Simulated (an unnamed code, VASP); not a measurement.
# SnCl3 in VASP and in the unnamed code

```
Sn Cl
1.0
     4.65809    0.00000    0.00000
     0.00000    4.65809    0.00000
     0.00000    0.00000    4.65809
Sn Cl
1 3
Cartesian
  0.0000 0.0000 0.0000
  0.0000 2.3290 2.3290
  2.3290 0.0000 2.3290
  2.3290 2.3290 0.0000
```

Alike in both runs: task single point; functional PBE; k mesh 4 × 4 × 4; occupations gaussian, width 0.1 eV; no spin polarisation.

```csv
,VASP,unnamed code
version,VASP 6.6.1,unnamed code
potentials or method,"VASP PAW PBE potentials, release 64 (Sn_d, Cl)","scalar-relativistic, plane waves, PAW"
plane-wave cutoff (eV),520,420
valence electrons in the cell,35,35
```

|  | VASP | unnamed code | unnamed code less VASP |
| --- | --- | --- | --- |
| gap on the k mesh at the Fermi level (eV) | none | none | - |
| pressure (GPa) | -2.3 | -2.2 | +0.08 |

A gap of «none» marks a metal or a gap that the smearing closes.

Time and hardware:

|  | VASP | unnamed code |
| --- | --- | --- |
| wall time | not given | 1.9 s |
| run on | 1 core | 1 thread |
| processor | AMD EPYC 7R43 (Zen 3) | Arm Neoverse V1 |
| launch command | `mpirun -np 1 vasp_std > vasp.out` | `dft run input.yaml --threads 1 --pin off --max-ram 2560MiB --backend cpu --events-out ev --progress --plain --runs-dir out` |

Each time is that of a single run on a host shared with other jobs, which can slow it. A run may also have computed things that aren't shown. The unnamed code was a development build. These times show the scale of the cost.
